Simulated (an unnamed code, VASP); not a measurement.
**Ge2Sb2Te5, level by level in two programs**

```xyz
9
Lattice="4.2941 0.0000 0.0000 -2.1470 3.7188 0.0000 0.0000 0.0000 17.1013" Properties=species:S:1:pos:R:3 pbc="T T T"
Te    2.1470    1.2396    7.1807
Te    0.0000    2.4792    9.9206
Te    0.0000    2.4792    3.4466
Te    2.1470    1.2396   13.6547
Te    0.0000    0.0000    0.0000
Sb    0.0000    0.0000    5.4736
Sb    0.0000    0.0000   11.6278
Ge    2.1470    1.2396    1.7596
Ge    0.0000    2.4792   15.3417
```

Single points on this cell with VASP 6.6.1 and the unnamed code. Each row is one pair of runs. Alike in all rows: spin: off; k mesh: 7 × 7 × 2; VASP's potentials, cutoff: VASP PAW PBE potentials, release 64 (Te, Sb, Ge_d), 520 eV; the unnamed code's potentials, cutoff: unnamed-code PAW, 420 eV.

| level | smearing | gap on the k mesh at the Fermi level (eV), VASP | gap on the k mesh at the Fermi level (eV), the unnamed code | least direct gap on the mesh (eV), VASP | least direct gap on the mesh (eV), the unnamed code | pressure (GPa), VASP | pressure (GPa), the unnamed code |
| --- | --- | --- | --- | --- | --- | --- | --- |
| PBE | gaussian, width 0.011 eV | 0.27 | 0.28 | 0.27 | 0.28 | 0.3 | 0.3 |
| PBE | gaussian, width 0.013 eV | 0.27 | 0.28 | 0.27 | 0.28 | 0.3 | 0.3 |
| PBE | gaussian, width 0.014 eV | 0.27 | 0.28 | 0.27 | 0.28 | 0.4 | 0.3 |

Gap on the k mesh at the fermi level (eV): the two programs differ by at most 0.008; least direct gap on the mesh (eV): the two programs differ by at most 0.008; pressure (GPa): the two programs differ by at most 0.03.

VASP's potentials hold 68 valence electrons a cell and the unnamed code's 138, so a difference there can come from the potentials and not from the codes.

Neither program's run includes spin-orbit coupling. Noted on the unnamed code's runs: odd divisions of the mesh miss points on the zone boundary, where band edges often lie, so the gap on the mesh can be too wide.

Wall times: PBE single point in the unnamed code (3 runs), 4.1 to 7.6 s each on 4 threads. They ran on various Arm Neoverse and Intel Xeon processors. Each time covers all that its run computed. The hosts were shared with other jobs. The unnamed code was a development build.
